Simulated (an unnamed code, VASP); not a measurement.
**Al2InN3: VASP beside the unnamed code**

```
Al In N
1.0
     3.16082    0.00000    0.00000
    -1.58041    2.73735    0.00000
     0.00000    0.00000    7.86007
Al In N
2 1 3
Direct
  0.00000 0.00000 0.98991
  0.66667 0.33333 0.67984
  0.33333 0.66667 0.33650
  0.66667 0.33333 0.91495
  0.33333 0.66667 0.60781
  0.00000 0.00000 0.22100
```

Alike in both runs: task single point; functional r2SCAN; k mesh 9 × 9 × 4; no spin polarisation.

|  | VASP | unnamed code |
| --- | --- | --- |
| version | VASP 6.6.1 | unnamed code |
| potentials or method | VASP PAW PBE potentials, release 64 (Al, In_d, N) | plane waves, PAW |
| plane-wave cutoff (eV) | 520 | 500 |
| occupations | gaussian, width 0.01 eV | fixed |
| valence electrons in the cell | 34 | 34 |

The unnamed code gave:

| Property | Result |
| --- | --- |
| gap on the k mesh at the Fermi level (eV) | 1.85 |
| pressure (GPa) | 13.0 |
| traceless stress, the component that is largest in VASP (GPa) | 0.60 |
| rms of the force components (eV/Å) | 0.123 |

Question: Estimate VASP's values.

Answer: gap on the k mesh at the Fermi level (eV): 1.85; pressure (GPa): 13.1; traceless stress, the component that is largest in VASP (GPa): 0.60; rms of the force components (eV/Å): 0.125.

VASP's potentials were made for PBE, not for r2SCAN. Atom by atom the forces differ by 0.013 eV/Å (rms over components).

Cost of the runs:

- unnamed code: 6.2 s of wall time on 2 threads of an Arm Neoverse V2, started by `dft run input.yaml --threads 2 --pin off --max-ram 3686MiB --backend cpu --events-out ev --progress --plain --runs-dir out`.

Each run was timed once on a host shared with other jobs, which can slow it. A run may also have computed things that aren't shown. The unnamed code was a development build. These times show the scale of the cost.
